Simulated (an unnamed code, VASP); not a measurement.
Two plane-wave programs on Ge

```
CELL_PARAMETERS angstrom
0.00000 2.88574 5.11566
2.63050 0.00000 5.11566
2.63050 2.88574 0.00000
ATOMIC_POSITIONS crystal
Ge 0.77209 0.77209 0.22791
Ge 0.21813 0.21813 0.78187
Ge 0.27351 0.72649 0.27351
Ge 0.72649 0.27351 0.72649
```

Alike in both runs: task single point; functional r2SCAN; k mesh 6 × 6 × 6; occupations fermi-dirac, width 0.1 eV; no spin polarisation.

|  | VASP | unnamed code |
| --- | --- | --- |
| version | VASP 6.6.1 | unnamed code |
| potentials or method | VASP PAW PBE potentials, release 64 (Ge_d), cutoff 520 eV | plane waves, PAW |
| valence electrons in the cell | 56 | 56 |

|  | VASP | unnamed code | unnamed code less VASP |
| --- | --- | --- | --- |
| rms of the force components (eV/Å) | 0.078 | 0.077 | -0.0009 |

VASP's potentials were made for PBE, not for r2SCAN. Atom by atom the forces differ by 0.002 eV/Å (rms over components). The functional is the same, so the differences come from potentials, cutoffs and numerics.
